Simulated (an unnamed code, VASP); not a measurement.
**One calculation of AlN, two programs**

The input INCAR:

```
ALGO = Normal
EDIFF = 1E-7
EDIFFG = -0.01
ENCUT = 520
GGA = CA
IBRION = 2
ISIF = 2
ISMEAR = 0
LASPH = True
LCHARG = False
LREAL = False
LWAVE = False
NELM = 80
NSW = 50
PREC = Accurate
SIGMA = 0.05
```

File KPOINTS:

```
k-points
0
Gamma
  9 9 6
```

The input POSCAR:

```
AlN
1.0
    3.0886152983      0.0000000000     -0.1544307649
   -1.5443076491      2.6748193108      0.0772153825
   -0.2471792133      0.0000000000      4.8115905661
Al N
2 2
Direct
    0.3333333333      0.6666666667      0.0015210172
    0.6666666667      0.3333333333      0.5015210172
    0.3333333333      0.6666666667      0.3834789828
    0.6666666667      0.3333333333      0.8834789828
```

Input for the unnamed code:

```yaml
crystal:
  lattice:
    - [3.0886152983, 0.0, -0.1544307649]
    - [-1.5443076491, 2.6748193108, 0.0772153825]
    - [-0.2471792133, 0.0, 4.8115905661]
  atoms:
    - { symbol: Al, position: [0.3333333333, 0.6666666667, 0.0015210172] }
    - { symbol: Al, position: [0.6666666667, 0.3333333333, 0.5015210172] }
    - { symbol: "N", position: [0.3333333333, 0.6666666667, 0.3834789828] }
    - { symbol: "N", position: [0.6666666667, 0.3333333333, 0.8834789828] }
basis:
  ecutwfc: 520.0
kpoints:
  mp_grid: { grid: [9, 9, 6] }
hamiltonian:
  xc: lda
  pseudopotentials: { kind: paw, paw: { folder: soft_1 } }
scf:
  occupations: { method: gaussian, width: 0.05 }
output:
  forces: true
  stress: true
  eigenvalues: true
relax:
  adjacent_minimum: "off"
  f_tol: 0.01
  max_steps: 30
```

Change from the starting cell: engineering shear strain xz -0.1000, normal strain along z -0.0267.

Alike in both runs: task relaxation of the atoms; functional LDA; k mesh 9 × 9 × 6; occupations gaussian, width 0.05 eV; no spin polarisation.

|  | VASP | unnamed code |
| --- | --- | --- |
| version | VASP 6.6.1 | unnamed code |
| potentials or method | VASP PAW LDA potentials, release 64 (Al, N) | scalar-relativistic, plane waves, PAW |
| plane-wave cutoff (eV) | 520 | 520 |
| valence electrons in the cell | 16 | 16 |

|  | VASP | unnamed code | unnamed code less VASP |
| --- | --- | --- | --- |
| gap on the k mesh at the Fermi level, each at its own relaxed structure (eV) | 4.17 | 4.16 | -0.005 |

The unnamed code warns that its potentials were made for another functional, while VASP's fit it. LDA's correlation is that of Perdew and Zunger in VASP and of Perdew and Wang (1992) in the unnamed code. The unnamed code's warnings: stress scf threshold loose.

Time and hardware:

|  | unnamed code | VASP |
| --- | --- | --- |
| wall time | 33 s | not given |
| run on | 1 thread | 1 core |
| processor | Intel Xeon Platinum 8259CL (Skylake/Cascade Lake) | Intel Xeon Platinum 8488C (Sapphire Rapids) |
| launch command | `dft run input.yaml --threads 1 --pin off --max-ram 2048MiB --backend cpu --events-out ev --progress --plain --runs-dir out` | `mpirun -np 1 vasp_std > vasp.out` |

Each time is that of a single run on a shared host, so it is rough. The unnamed code's time covers its whole relaxation, of 5 steps. The unnamed code was a development build. These times show the scale of the cost.
